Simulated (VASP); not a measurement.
# YSe (I4/mmm) in VASP: electric field gradients with LDA

Aim: the electric field gradients of YSe with LDA.

Program: VASP 6.6.1. These are calculated values, not measurements. Logs are shortened: lines on timing, memory, paths and dates and some standing lists are left out, and cuts for length are marked.

**1. The cell of the first run**

The structure is tetragonal, space group I4/mmm (No. 139). Conventional cell: a = 4.025 Å, b = 4.025 Å, c = 5.750 Å, α = 90.00°, β = 90.00°, γ = 90.00°. Y (site symmetry 4/mmm) has 6 Se at 2.85 to 2.88 Å within 3.8 Å. Se (site symmetry 4/mmm) has 6 Y at 2.85 to 2.88 Å within 3.8 Å.

**2. Electric field gradients, LDA (equal xx and yy strain of -1 %)**

Input file INCAR:

```
SYSTEM = YSe
PREC = Accurate
ENCUT = 400
EDIFF = 1E-8
ISMEAR = -1
SIGMA = 0.03
LREAL = .False.
LASPH = .True.
NELM = 120
ALGO = Normal
ISIF = 2
LWAVE = .False.
LCHARG = .False.
GGA = CA
LEFG = .True.
NBANDS = 16
GGA_COMPAT = .False.
```

Input file KPOINTS:

```
Automatic mesh
0
Gamma
  7 7 7
  0 0 0
```

Input file POSCAR:

```
YSe
1.0
    0.0000000000      2.8462500000      2.8750000000
    2.8462500000      0.0000000000      2.8750000000
    2.8462500000      2.8462500000      0.0000000000
Y Se
1 1
Direct
    0.0000000000      0.0000000000      0.0000000000
    0.5000000000      0.5000000000      0.5000000000
```

Potentials or basis: VASP PAW LDA potentials, release 64 (Y_sv, Se).

Started as:

```bash
$ cat potpaw_LDA.64/Y_sv/POTCAR potpaw_LDA.64/Se/POTCAR > POTCAR
$ mpirun -np 1 vasp_std > vasp.out
```

OUTCAR:

```text
SYSTEM = YSe
   PREC = Accurate
   ENCUT = 400
   EDIFF = 1E-8
   ISMEAR = -1
   LREAL = .False.
   LASPH = .True.
   NELM = 120
   ISIF = 2
   GGA = CA

 ion  position               nearest neighbor table
   1  0.000  0.000  0.000-   2 2.85   2 2.85   2 2.85   2 2.85   2 2.88   2 2.88
   2  0.500  0.500  0.500-   1 2.85   1 2.85   1 2.85   1 2.85   1 2.88   1 2.88

  LATTYP: Found a body centered tetragonal cell.
 ALAT       =     4.0252053519
 C/A-ratio  =     1.4284985479

  Lattice vectors:

 A1 = (  -2.8462500000,   0.0000000000,   2.8750000000)
 A2 = (   2.8462500000,   0.0000000000,   2.8750000000)
 A3 = (   0.0000000000,   2.8462500000,  -2.8750000000)

Analysis of symmetry for initial positions (statically):
=====================================================================
 Subroutine PRICEL returns:
 Original cell was already a primitive cell.

 Routine SETGRP: Setting up the symmetry group for a
 body centered tetragonal supercell.

 Subroutine GETGRP returns: Found 16 space group operations
 (whereof 16 operations were pure point group operations)
 out of a pool of 16 trial point group operations.

The static configuration has the point symmetry D_4h.

Analysis of symmetry for dynamics (positions and initial velocities):
=====================================================================
 Subroutine PRICEL returns:
 Original cell was already a primitive cell.

 Routine SETGRP: Setting up the symmetry group for a
 body centered tetragonal supercell.

 Subroutine GETGRP returns: Found 16 space group operations
 (whereof 16 operations were pure point group operations)
 out of a pool of 16 trial point group operations.

The dynamic configuration has the point symmetry D_4h.

 Subroutine INISYM returns: Found 16 space group operations
 (whereof 16 operations are pure point group operations),
 and found     1 'primitive' translations

----------------------------------------------------------------------------------------

                                     Primitive cell

  volume of cell :      46.5815

  direct lattice vectors                    reciprocal lattice vectors
     0.000000000  2.846250000  2.875000000    -0.175669741  0.175669741  0.173913043
     2.846250000  0.000000000  2.875000000     0.175669741 -0.175669741  0.173913043
     2.846250000  2.846250000  0.000000000     0.175669741  0.175669741 -0.173913043

  length of vectors
     4.045585750  4.045585750  4.025205352     0.303258079  0.303258079  0.303258079

  position of ions in fractional coordinates (direct lattice)
     0.000000000  0.000000000  0.000000000
     0.500000000  0.500000000  0.500000000

  ion indices of the primitive-cell ions
   primitive index   ion index
                 1           1
                 2           2

----------------------------------------------------------------------------------------

 KPOINTS: Automatic mesh

Automatic generation of k-mesh.
 Grid dimensions read from file:
 generate k-points for:    7    7    7

 Generating k-lattice:

  Cartesian coordinates                     Fractional coordinates (reciprocal lattice)
    -0.025095677  0.025095677  0.024844720     0.142857143  0.000000000  0.000000000
     0.025095677 -0.025095677  0.024844720     0.000000000  0.142857143  0.000000000
     0.025095677  0.025095677 -0.024844720     0.000000000  0.000000000  0.142857143

  Length of vectors
     0.043322583  0.043322583  0.043322583

  Shift w.r.t. Gamma in fractional coordinates (k-lattice)
     0.000000000  0.000000000  0.000000000

 Subroutine IBZKPT returns following result:
 ===========================================

 Found     40 irreducible k-points:

 Following reciprocal coordinates:
            Coordinates               Weight
  0.000000  0.000000  0.000000      1.000000
  0.142857  0.000000  0.000000      8.000000
  0.285714  0.000000  0.000000      8.000000
  0.428571  0.000000  0.000000      8.000000
  0.142857  0.142857  0.000000      2.000000
  0.285714  0.142857  0.000000      8.000000
[... 16 lines left out ...]
  0.428571  0.285714  0.142857      8.000000
 -0.428571  0.285714  0.142857     16.000000
 [... further k-points ...]
   k-points           NKPTS =     40   k-points in BZ     NKDIM =     40   number of bands    NBANDS=     16
   number of dos      NEDOS =    301   number of ions     NIONS =      2
   total plane-waves  NPLWV =  21952
   dimension x,y,z NGX =    28 NGY =   28 NGZ =   28
   dimension x,y,z NGXF=    56 NGYF=   56 NGZF=   56
   ions per type =               1   1
   NGX,Y,Z   is equivalent  to a cutoff of  11.51, 11.51, 11.56 a.u.
   NGXF,Y,Z  is equivalent  to a cutoff of  23.01, 23.01, 23.13 a.u.
 SYSTEM =  YSe
   PREC   = accura    normal or accurate (medium, high low for compatibility)
   ISTART =      0    job   : 0-new  1-cont  2-samecut
   ICHARG =      2    charge: 1-file 2-atom 10-const
   ISPIN  =      1    spin polarized calculation?
   LNONCOLLINEAR =      F non collinear calculations
   LSORBIT =      F    spin-orbit coupling
   LASPH  =      T    aspherical Exc in radial PAW
   ENCUT  =  400.0 eV  29.40 Ry    5.42 a.u.   6.60  6.60  6.56*2*pi/ulx,y,z
   NELM   =    120;   NELMIN=  2; NELMDL= -5     # of ELM steps
   EDIFF  = 0.1E-07   stopping-criterion for ELM
   LREAL  =      F    real-space projection
   EDIFFG = 0.1E-06   stopping-criterion for IOM
   NSW    =      0    number of steps for IOM
   IBRION =     -1    ionic relax: 0-MD 1-quasi-New 2-CG
   NFREE  =      0    steps in history (QN), initial steepest desc. (CG)
   ISIF   =      2    stress and relaxation
   ISYM   =      2    0-nonsym 1-usesym 2-fastsym
   POTIM  = 0.5000    time-step for ionic-motion
   TEBEG  =    0.0;   TEEND  =   0.0 temperature during run
   PSTRESS=    0.0 pullay stress
   NELECT =      17.0000    total number of electrons
   NUPDOWN=      -1.0000    fix difference up-down
   EMIN   =  10.00;   EMAX   =-10.00  energy-range for DOS
   EFERMI =   0.00;   METHOD = LEGACY
   ISMEAR =    -1;   SIGMA  =   0.03  broadening in eV -4-tet -1-fermi 0-gaus
   EFERMI_NEDOS =   21; number of points for ismear=-14 and -15
   IALGO  =     38    algorithm
   IMIX   =      4    mixing-type and parameters
     AMIX     =   0.40;   BMIX     =  1.00
     AMIX_MAG =   1.60;   BMIX_MAG =  1.00
  volume/ion in A,a.u.               =      23.29       157.17
  Fermi-wavevector in a.u.,A,eV,Ry     =   1.169912  2.210813 18.622211  1.368694
  Thomas-Fermi vector in A             =   2.306378
   LORBIT       =      0    0 simple, 1 ext, 2 COOP (PROOUT), +10 PAW based schemes
   GGA     = CA    functional components
   LHFCALC =     F    Hartree Fock is set to
   AEXX    =    0.0000 exact exchange contribution
   IVDW    =     0    specifies the selected vdW correction
   LEPSILON=     F    determine dielectric tensor
   LRPA    =     F    only Hartree local field effects (RPA)
 non-spin polarized calculation
  energy-cutoff  :      400.00
  volume of cell :       46.58
 maximum number of plane-waves:       877
   NGX = 13   NGY = 13   NGZ = 13

 number of electron      16.9999997 magnetization

 Free energy of the ion-electron system (eV)
  ---------------------------------------------------
  ext. energy  EPLUGINS =         0.00000000
  ---------------------------------------------------
  free energy    TOTEN  =       -14.91522959 eV

  energy without entropy =      -14.91135460  energy(sigma->0) =      -14.91329210

 E-fermi :   6.1182     XC(G=0): -10.5025

 val. band max:        6.1160556499   @ k =   0.1429   0.0000   0.0000
 cond. band min:       6.1545102900   @ k =   0.1429   0.0000   0.0000
 fundamental gap:      0.0384546401
 Fermi energy:         6.1181585307

 k-point     1 :       0.0000    0.0000    0.0000
  band No.  band energies     occupation
      1     -37.3362      2.00000
      2     -17.4298      2.00000
      3     -17.4287      2.00000
      4     -17.4287      2.00000
      5      -9.1636      2.00000
      6       3.0339      2.00000
[... 8 lines left out ...]
     15      12.2518      0.00000
     16      18.1820      0.00000
[... 419 lines left out ...]
 k-point    24 :      -0.4286    0.2857    0.1429
  band No.  band energies     occupation
      1     -37.3156      2.00000
      2     -17.6569      2.00000
      3     -17.5273      2.00000
      4     -17.4773      2.00000
      5      -8.2574      2.00000
      6      -0.0661      2.00000
[... 8 lines left out ...]
     15      12.7148      0.00000
     16      13.5337      0.00000

 [... further k-points ...]

------------------------ aborting loop because EDIFF is reached ----------------------------------------

  FORCE on cell =-STRESS in cart. coord.  units (eV):
  Direction    XX          YY          ZZ          XY          YZ          ZX
  --------------------------------------------------------------------------------------
  -------------------------------------------------------------------------------------
  Total       -0.6927100     -0.6927100     -1.2188653      0.0000000      0.0000000     -0.0000000
  in kB      -23.8258335    -23.8258335    -41.9230012      0.0000000      0.0000000     -0.0000000
  external PRESSURE =     -29.8582227 kB  Pullay stress =       0.0000000 kB

 VOLUME and BASIS-vectors are now :
 -----------------------------------------------------------------------------
  energy-cutoff  :      400.00
  volume of cell :       46.58
      direct lattice vectors                 reciprocal lattice vectors
     0.000000000  2.846250000  2.875000000    -0.175669741  0.175669741  0.173913043
     2.846250000  0.000000000  2.875000000     0.175669741 -0.175669741  0.173913043
     2.846250000  2.846250000  0.000000000     0.175669741  0.175669741 -0.173913043

 POSITION                                       TOTAL-FORCE (eV/Angst)
 -----------------------------------------------------------------------------------
      0.00000      0.00000      0.00000         0.000000      0.000000      0.000000
      2.84625      2.84625      2.87500        -0.000000     -0.000000      0.000000
 -----------------------------------------------------------------------------------
    total drift:                                0.000000      0.000000      0.000000

  FREE ENERGIE OF THE ION-ELECTRON SYSTEM (eV)
  ---------------------------------------------------
  free  energy   TOTEN  =       -14.9152295863 eV

  energy  without entropy=      -14.9113546046  energy(sigma->0) =      -14.91329210

 Electric field gradients (V/A^2)
---------------------------------------------------------------------
 ion       V_xx      V_yy      V_zz      V_xy      V_xz      V_yz
---------------------------------------------------------------------
   1      -4.832    -4.832     9.664    -0.000    -0.000    -0.000
   2      -4.837    -4.837     9.674     0.000     0.000     0.000
---------------------------------------------------------------------

 Electric field gradients after diagonalization (V/A^2)
 (convention: |V_zz| > |V_xx| > |V_yy|)
----------------------------------------------------------------------
 ion       V_xx      V_yy      V_zz     asymmetry (V_yy - V_xx)/ V_zz
----------------------------------------------------------------------
   1      -4.832    -4.832     9.664       0.000
   2      -4.837    -4.837     9.674       0.000
----------------------------------------------------------------------

           NMR quadrupolar parameters

 Cq : quadrupolar parameter    Cq=e*Q*V_zz/h
 eta: asymmetry parameters     (V_yy - V_xx)/ V_zz
 Q  : nuclear electric quadrupole moment in mb (millibarn)
----------------------------------------------------------------------
 ion       Cq(MHz)       eta       Q (mb)
----------------------------------------------------------------------
   1       0.023       0.000       1.000
   2       0.023       0.000       1.000
----------------------------------------------------------------------
```

It took 36 s on 1 thread of Intel Xeon 8481C, shared host; peak memory 0.16 GiB.

What came out:

```yaml
Free_energy: -14.9152 eV
Pressure: -3.0 GPa
Band_gap_on_the_k_mesh: zero (an odd number of electrons rules out a gap without spin polarisation)
Largest_electric_field_gradient_by_atom: Y +9.7; Se +9.7 V/Å²
```

Stress tensor (GPa, compression positive):
```
-2.38  0.00  0.00
 0.00 -2.38  0.00
 0.00  0.00 -4.19
```

Levels at points of the mesh, in eV from the Fermi level:
```tsv
k point	band 7	band 8	band 9	band 10	band 11	band 12
(0.00, 0.00, 0.00)	-3.06	-3.06	-0.40	-0.31	-0.31	0.38
```

Electric field gradients, principal values (V/Å²):
| atom | least | middle | greatest (by size) |
| --- | --- | --- | --- |
| 1 Y | -4.832 | -4.832 | 9.664 |
| 2 Se | -4.837 | -4.837 | 9.674 |

Caveat: the cell differs from its parent crystal (equal xx and yy strain of -1 %); without QUAD_EFG the Cq values of the log hold for a quadrupole moment of 1 mb, not for the nuclei; an odd number of electrons without spin polarisation forces a metal; a magnetic or distorted state may lie lower.

The gap in the log of VASP goes by the Fermi energy; the results here count the filled bands.